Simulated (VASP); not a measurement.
Set up this calculation in VASP 6.6.1, as the native input.

* Task: single point
* Functional: PBE
* Dispersion: D3(BJ)
* Potentials or basis: VASP PAW PBE potentials, release 64 (Ga_d, Sb, H)
* Cutoff: 400 eV
* k mesh: 6 × 6 × 1
* Occupations: gaussian, width 0.05 eV
* Spin: no spin polarisation
* Dipole correction: yes
* Further INCAR settings: ALGO = Normal; EDIFF = 1e-06; NBANDS = 18; NELMDL = -8

The structure of GaSbH2 lies in POSCAR:

```
GaSbH2
1.0
    4.3491655207      0.0000000000      0.0000000000
   -2.1745827604      3.7664878262      0.0000000000
    0.0000000000      0.0000000000     18.7051453226
Ga Sb H
1 1 2
Direct
    0.3333333333      0.6666666667      0.2515428371
    0.6666666667      0.3333333333      0.2138449037
    0.1535913633      0.5767962941      0.3905420245
   -0.1535913633      0.4232037059      0.3905420245
```

One way to write it, as run:

INCAR

```
PREC = Accurate ; ENCUT = 400
EDIFF = 1E-6 ; ISMEAR = 0
SIGMA = 0.05 ; LREAL = False
LASPH = True ; NELM = 120
ALGO = Normal ; ISIF = 2
LWAVE = False ; LCHARG = False
LDIPOL = True ; IDIPOL = 3
DIPOL = 0.5 0.5 0.312 ; GGA = PE
IVDW = 12 ; NBANDS = 18
GGA_COMPAT = False ; NELMDL = -8
```

KPOINTS

```
regular mesh
0
Gamma
  6 6 1
```

Potentials or basis: VASP PAW PBE potentials, release 64 (Ga_d, Sb, H).

The run is started by

```sh
$ cat potpaw_PBE.64/Ga_d/POTCAR potpaw_PBE.64/Sb/POTCAR potpaw_PBE.64/H/POTCAR > POTCAR
$ mpirun -np 1 vasp_std > vasp.out
```

Results of the run:

* Largest force: 4.510 eV/Å
* Band gap on the k mesh: 0.87 eV
* Dispersion energy per atom: -0.098 eV

Caveat: spin-orbit coupling is left out, which moves the levels of the heavy elements.

It took 65 s on 1 thread of Intel Xeon 8481C (shared host), peak memory 0.32 GiB.
